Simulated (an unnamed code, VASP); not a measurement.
**SiC8: VASP beside the unnamed code**

```
CELL_PARAMETERS angstrom
4.93130 0.00000 0.00000
-2.46565 4.27064 0.00000
0.00000 0.00000 17.40003
ATOMIC_POSITIONS crystal
C 0.33333 0.16667 0.22989
C 0.33333 0.66667 0.22989
C 0.83333 0.16667 0.22989
C 0.83333 0.66667 0.22989
C 0.16667 0.33333 0.22988
C 0.16667 0.83333 0.22988
C 0.66667 0.33333 0.22988
C 0.66667 0.83333 0.22988
Si 0.50000 0.50000 0.40805
```

Alike in both runs: task single point; functional PBE; dispersion D3(BJ); k mesh 6 × 6 × 1; occupations gaussian, width 0.1 eV; collinear spin.

|  | VASP | unnamed code |
| --- | --- | --- |
| version | VASP 6.6.1 | unnamed code |
| potentials or method | VASP PAW PBE potentials, release 64 (C, Si) | scalar-relativistic, plane waves, PAW |
| plane-wave cutoff (eV) | 520 | 420 |
| valence electrons in the cell | 36 | 36 |

```tsv
	VASP	unnamed code	unnamed code less VASP
gap on the k mesh at the Fermi level (eV)	none	none	-
rms of the force components (eV/Å)	0.048	0.048	-0.0001
net moment per atom (μB)	0.21	0.21	0.000
size of the moment on the site where the two differ most (μB)	0.54	1.19	+0.646
```

Site moments also hang on the region over which each program counts them. Atom by atom the forces differ by 0.000 eV/Å (rms over components). A gap of «none» marks a metal or a gap that the smearing closes. The unnamed code's warnings: structure snapped to symmetry.

Run times:

- unnamed code: 28 s of wall time on 1 thread of an Arm Neoverse V1, started by `dft run input.yaml --threads 1 --pin off --max-ram 3072MiB --backend cpu --events-out ev --progress --plain --runs-dir out`.

Each time is that of a single run on a shared host, so it is rough. A time includes anything else that the run computed. The unnamed code was a development build.
